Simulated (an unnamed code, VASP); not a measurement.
**Yb: VASP beside the unnamed code**

Contents of INCAR:

```
SYSTEM = Yb
PREC     = Accurate       ! precision mode
ENCUT    = 520            ! plane-wave cutoff, eV
EDIFF    = 1E-8           ! SCF threshold, eV
ISMEAR   = -1             ! smearing method
SIGMA    = 0.03           ! smearing width, eV
LREAL    = .False.        ! projectors in reciprocal space
LASPH    = .True.         ! aspherical terms in the spheres
NELM     = 80             ! most SCF steps
ALGO     = Normal         ! electronic algorithm
ISIF     = 2              ! what is computed and relaxed
LWAVE    = .False.        ! write WAVECAR
LCHARG   = .False.        ! write CHGCAR
GGA      = PS             ! functional
LEFG     = .True.       
NBANDS   = 18             ! bands
```

KPOINTS

```
Automatic mesh
0
Gamma
  12 12 12
  0 0 0
```

POSCAR

```
Yb
1.0
    0.0000000000      2.7604794406      2.7604794406
    2.7604794406      0.0000000000      2.7604794406
    2.7604794406      2.7604794406      0.0000000000
Yb
1
Direct
    0.0000000000      0.0000000000      0.0000000000
```

Input for the unnamed code:

```yaml
crystal:
  lattice:
    - [0.0, 2.7604794406, 2.7604794406]
    - [2.7604794406, 0.0, 2.7604794406]
    - [2.7604794406, 2.7604794406, 0.0]
  atoms:
    - { symbol: Yb, position: [0.0, 0.0, 0.0] }
kpoints:
  mp_grid: { grid: [12, 12, 12] }
scf:
  occupations: { method: fermi_dirac, width: 0.03 }
hamiltonian:
  xc: pbesol
  pseudopotentials: { kind: paw }
output:
  forces: true
  stress: true
  eigenvalues: true
  efg: { contact_densities: true }
  write_density: true
  write_potential: true
  elf: true
  volumetric_format: npy
```

Change from the starting cell: volume scaled by 1.04, PAW files.

Alike in both runs: task electric field gradients; functional PBEsol; k mesh 12 × 12 × 12; occupations fermi-dirac, width 0.03 eV; no spin polarisation.

|  | VASP | unnamed code |
| --- | --- | --- |
| version | VASP 6.6.1 | unnamed code |
| potentials or method | VASP PAW PBE potentials, release 64 (Yb) | PAW with the unnamed code's default frozen-core files, scalar-relativistic |
| plane-wave cutoff (eV) | 520 | 420 |
| valence electrons in the cell | 24 | 24 |

|  | VASP | unnamed code | unnamed code less VASP |
| --- | --- | --- | --- |
| pressure (GPa) | -3.7 | -3.5 | +0.22 |

VASP's potentials were made for PBE, not for PBEsol.

Neither program's run includes spin-orbit coupling.

Time and hardware:

- unnamed code: 4.4 s of wall time on 1 thread (processor not recorded), started by `dft run input.yaml --threads 1 --pin off --max-ram 3072MiB --backend cpu --events-out ev --progress --plain --runs-dir out`.

Each run was timed once on a shared host, so it is rough. A run may also have computed things that aren't shown. The unnamed code was a development build.
